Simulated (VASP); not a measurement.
A run of VASP 6.6.1:

POSCAR

```
Ti
1.0
   -1.6404466475      1.6404466475      1.6404466475
    1.6404466475     -1.6404466475      1.6404466475
    1.6404466475      1.6404466475     -1.6404466475
Ti
1
Direct
    0.0000000000      0.0000000000      0.0000000000
```

INCAR.step1

```
SYSTEM = Ti
PREC = Accurate ; ENCUT = 600
ISMEAR = -1 ; SIGMA = 0.05
LREAL = .FALSE. ; LASPH = .TRUE.
NELM = 150 ; ISPIN = 2
MAGMOM = 1 ; LMAXMIX = 4
GGA = PE ; ALGO = Normal
EDIFF = 1E-4 ; LWAVE = .TRUE.
LCHARG = .FALSE.
```

File INCAR.step2:

```
SYSTEM = Ti
PREC = Accurate ; ENCUT = 600
EDIFF = 1E-6 ; ISMEAR = -1
SIGMA = 0.05 ; LREAL = .FALSE.
LASPH = .TRUE. ; NELM = 150
ALGO = Normal ; ISIF = 3
LWAVE = .FALSE. ; LCHARG = .FALSE.
ISPIN = 2 ; MAGMOM = 1
LORBIT = 11 ; LMAXMIX = 4
METAGGA = R2SCAN ; LMIXTAU = .TRUE.
IBRION = 2 ; NSW = 80
EDIFFG = -0.01 ; ISTART = 1
```

File KPOINTS:

```
regular mesh
0
G
  13 13 13
  0 0 0
```

Potentials or basis: VASP PAW PBE potentials, release 64 (Ti_sv).

The run is started by

```sh
$ cat potpaw_PBE.64/Ti_sv/POTCAR > POTCAR
$ cp INCAR.step1 INCAR
$ mpirun -np 1 vasp_std > vasp.out
$ cp INCAR.step2 INCAR
$ mpirun -np 1 vasp_std > vasp.out
```

Hardware: 1 thread of Intel Xeon 8481C, on a shared host.

**Question.** Estimate the wall time of this run.

**Answer.** Run time: 5.6 min on 1 thread of Intel Xeon 8481C (shared host), peak memory 0.19 GiB. Counts: k points 84, ion steps 3.
